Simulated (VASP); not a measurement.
# C: relaxation of the atoms with PBE

The system is C.

```
C
1.0
     2.52210    0.00000    0.00000
    -1.26105    2.18420    0.00000
     0.00000    0.00000   12.35570
C
12
Direct
  0.00000 0.00000 0.18750
  0.00000 0.00000 0.68750
  0.00000 0.00000 0.31250
  0.00000 0.00000 0.81250
  0.33333 0.66667 0.52083
  0.66667 0.33333 0.02083
  0.33333 0.66667 0.97917
  0.66667 0.33333 0.47917
  0.33333 0.66667 0.64583
  0.66667 0.33333 0.14583
  0.33333 0.66667 0.85417
  0.66667 0.33333 0.35417
```

```json
{"Program": "VASP 6.6.1", "Task": "relaxation of the atoms", "Functional": "PBE", "Potentials or basis": "VASP PAW PBE potentials, release 64 (C)", "Cutoff": "520 eV", "k mesh": "14 × 14 × 3", "Occupations": "fermi-dirac, width 0.05 eV", "Spin": "no spin polarisation", "Dipole correction": "no", "Further INCAR settings": "ALGO = Normal; EDIFF = 1e-06; IBRION = 2; EDIFFG = -0.02; NSW = 80"}
```

```json
{
  "Energy gained by relaxing": "0.9 meV/atom",
  "Ionic steps": "5",
  "Pressure after relaxing": "2.7 GPa",
  "Band gap on the k mesh": "4.39 eV (least direct gap 5.32 eV)"
}
```

Forces in eV/Å, atoms in the order of the input:
```
C    0.000  0.000  0.001
C    0.000  0.000  0.001
C    0.000  0.000 -0.001
C    0.000  0.000 -0.001
C    0.000  0.000  0.001
C    0.000  0.000  0.001
C    0.000  0.000 -0.001
C    0.000  0.000 -0.001
C    0.000  0.000 -0.002
C    0.000  0.000 -0.002
C    0.000  0.000  0.002
C    0.000  0.000  0.002
```

Stress tensor (GPa, compression positive):
```
0.13 0.00 0.00
0.00 0.13 0.00
0.00 0.00 7.91
```

The path:
```
step  energy change (eV)  largest force (eV/Å)  pressure (GPa)
   1              0.0000                0.3319            2.75
   2             -0.0018                0.3551            2.81
   3             -0.0103                0.1247            2.73
   4             -0.0088                0.2379            2.72
   5             -0.0109                0.0025            2.73
```

Final structure:
```yaml
crystal:
  lattice:
    - [2.52210, 0.00000, 0.00000]
    - [-1.26105, 2.18420, 0.00000]
    - [0.00000, 0.00000, 12.35570]
  atoms:
    - { symbol: C, position: [0.00000, 0.00000, 0.18683] }
    - { symbol: C, position: [0.00000, 0.00000, 0.68683] }
    - { symbol: C, position: [0.00000, 0.00000, 0.31317] }
    - { symbol: C, position: [0.00000, 0.00000, 0.81317] }
    - { symbol: C, position: [0.33333, 0.66667, 0.52073] }
    - { symbol: C, position: [0.66667, 0.33333, 0.02073] }
    - { symbol: C, position: [0.33333, 0.66667, 0.97927] }
    - { symbol: C, position: [0.66667, 0.33333, 0.47927] }
    - { symbol: C, position: [0.33333, 0.66667, 0.64510] }
    - { symbol: C, position: [0.66667, 0.33333, 0.14510] }
    - { symbol: C, position: [0.33333, 0.66667, 0.85490] }
    - { symbol: C, position: [0.66667, 0.33333, 0.35490] }
```

Levels at points of the mesh, in eV from the valence-band top:
```tsv
k point	band 20	band 21	band 22	band 23	band 24	band 25	band 26	band 27	band 28	band 29
(0.00, 0.00, 0.00)	-1.00	-1.00	-0.14	0.00	0.00	5.32	5.32	5.65	6.43	6.43
(0.50, 0.00, 0.00)	-4.36	-4.08	-4.03	-3.60	-2.88	4.54	5.16	5.21	5.68	6.79
```

Wall time 4.4 min on 1 thread of Oxide Virtual Turin-like Processor, with other jobs on the host, peak memory 0.18 GiB.

A k mesh can miss the band edges.
